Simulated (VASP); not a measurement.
Wanted: the native input for a VASP 6.6.1 run.

```
Task                               : single point
Functional                         : HF
Potentials or basis                : VASP PAW PBE potentials, release 64 (Nb_sv, Si)
Cutoff                             : 520 eV
k mesh                             : 5 × 5 × 5
Occupations                        : fermi-dirac, width 0.05 eV
Spin                               : no spin polarisation
Dipole correction                  : no
Grid for exact exchange (PRECFOCK) : Normal
Further INCAR settings             : ALGO = Normal; EDIFF = 1e-07; NBANDS = 16
Share of exact exchange            : 1
```

Crystal: NbSi.

```xyz
2
Lattice="0.0000 2.5738 2.5738 2.5738 0.0000 2.5738 2.5738 2.5738 0.0000" Properties=species:S:1:pos:R:3 pbc="T T T"
Nb    0.0000    0.0000    0.0000
Si    2.5738    2.5738    2.5738
```

The input as run:

POSCAR

```
NbSi
1.0
    0.0000000000      2.5738300000      2.5738300000
    2.5738300000      0.0000000000      2.5738300000
    2.5738300000      2.5738300000      0.0000000000
Nb Si
1 1
Direct
    0.0000000000      0.0000000000      0.0000000000
    0.5000000000      0.5000000000      0.5000000000
```

INCAR.step1

```
PREC = Accurate
ENCUT = 520
EDIFF = 1E-5
ISMEAR = -1
SIGMA = 0.05
LREAL = F
LASPH = T
NELM = 60
ALGO = Normal
ISIF = 2
LWAVE = T
LCHARG = F
GGA = PE
NBANDS = 16
```

INCAR.step2

```
PREC = Accurate
ENCUT = 520
EDIFF = 1E-7
ISMEAR = -1
SIGMA = 0.05
LREAL = F
LASPH = T
NELM = 60
ALGO = Normal
ISIF = 2
LWAVE = F
LCHARG = F
GGA = PE
LHFCALC = T
AEXX = 1.0
ALDAC = 0.0
AGGAC = 0.0
PRECFOCK = Normal
ISTART = 1
NBANDS = 16
```

KPOINTS

```
regular mesh
0
Gamma
  5 5 5
```

Potentials or basis: VASP PAW PBE potentials, release 64 (Nb_sv, Si).

Run with:

```console
$ cat potpaw_PBE.64/Nb_sv/POTCAR potpaw_PBE.64/Si/POTCAR > POTCAR
$ cp INCAR.step1 INCAR
$ mpirun -np 1 vasp_std > vasp.out
$ cp INCAR.step2 INCAR
$ mpirun -np 1 vasp_std > vasp.out
```

It gave:

```
Pressure               : 1.7 GPa
Band gap on the k mesh : zero (an odd number of electrons rules out a gap without spin polarisation)
```

Caveat: the k points lie up to 0.42 Å⁻¹ apart, too coarse for converged energies and pressures of a metal; the PAW data sets were made with another functional, which shifts forces and pressure a little; an odd number of electrons without spin polarisation forces a metal; a magnetic or distorted state may lie lower.

It took 31 min on 1 thread of Intel(R) Xeon(R) Platinum 8488C (Sapphire Rapids), with other jobs on the host, peak memory 0.17 GiB.
